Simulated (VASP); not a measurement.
Wanted: the native input for a VASP 6.6.1 run.

```yaml
Task: single point
Functional: LDA
Potentials_or_basis: VASP PAW LDA potentials, release 64 (Os, Ta_pv)
Cutoff: 600 eV
k_mesh: 6 × 6 × 6
Occupations: fermi-dirac, width 0.05 eV
Spin: no spin polarisation
Dipole_correction: no
Further_INCAR_settings: ALGO = Normal; EDIFF = 1e-06; NBANDS = 28
```

The structure of Ta3Os lies in POSCAR:

```
Ta3Os
1.0
    4.0448043793      0.0000000000      0.0000000000
    0.0000000000      4.0448043793      0.0000000000
    0.0000000000      0.0000000000      4.0448043793
Os Ta
1 3
Direct
    0.0000000000      0.0000000000      0.0000000000
    0.0000000000      0.5000000000      0.5000000000
    0.5000000000      0.0000000000      0.5000000000
    0.5000000000      0.5000000000      0.0000000000
```

One way to write it, as run:

INCAR

```
PREC = Accurate ; ENCUT = 600
EDIFF = 1E-6 ; ISMEAR = -1
SIGMA = 0.05 ; LREAL = False
LASPH = True ; NELM = 120
ALGO = Normal ; ISIF = 2
LWAVE = False ; LCHARG = False
GGA = CA ; NBANDS = 28
GGA_COMPAT = False
```

KPOINTS

```
Automatic mesh
0
Gamma
  6 6 6
```

Potentials or basis: VASP PAW LDA potentials, release 64 (Os, Ta_pv).

Launch:

```console
$ cat potpaw_LDA.64/Os/POTCAR potpaw_LDA.64/Ta_pv/POTCAR > POTCAR
$ mpirun -np 1 vasp_std > vasp.out
```

Results of the run:

```json
{
  "Pressure": "0.9 GPa",
  "Band gap on the k mesh": "zero (an odd number of electrons rules out a gap without spin polarisation)"
}
```

Caveat: spin-orbit coupling is left out, which moves the levels of the heavy elements.

It took 35 s on 1 thread of Intel Xeon 8481C, on a shared host, peak memory 0.18 GiB.
